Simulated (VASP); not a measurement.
CsI:

```
Cs I
1.0
     4.56670    0.00000    0.00000
     0.00000    4.56670    0.00000
     0.00000    0.00000    4.56670
Cs I
1 1
Direct
  0.00000 0.00000 0.00000
  0.50000 0.50000 0.50000
```

Base run:

* Program: VASP 6.6.1
* Functional: PBEsol
* Potentials or basis: VASP PAW PBE potentials, release 64 (Cs_sv, I)
* Cutoff: 500 eV
* k mesh: 6 × 6 × 6
* Occupations: fermi-dirac, width 0.05 eV
* Spin: no spin polarisation

Its results: band gap on the k mesh 3.70 eV, indirect (least direct gap 3.79 eV); pressure -0.4 GPa.

Q: The run is repeated on the same cell with these changes: functional from PBEsol to RPBE; dispersion from none to D3(BJ). What comes out?

A: Band gap on the k mesh 4.16 eV, indirect (least direct gap 4.24 eV); pressure -6.1 GPa.

Several settings changed at once, so the effect can't be laid on one alone.

Caveats: the PAW data sets were made with another functional, which shifts forces and pressure a little; spin-orbit coupling is left out, which moves the levels of the heavy elements.

A k mesh can miss the band edges.

Wall time of the runs with 2 atoms in the input: PBEsol single point, 11 s; RPBE+D3(BJ) single point, 11 s. They ran on one MPI rank of Intel Xeon 6975P-C (Granite Rapids). Launch command: `mpirun -np 1 vasp_std > vasp.out`. Each time covers all that its run computed. The hosts were shared with other jobs.
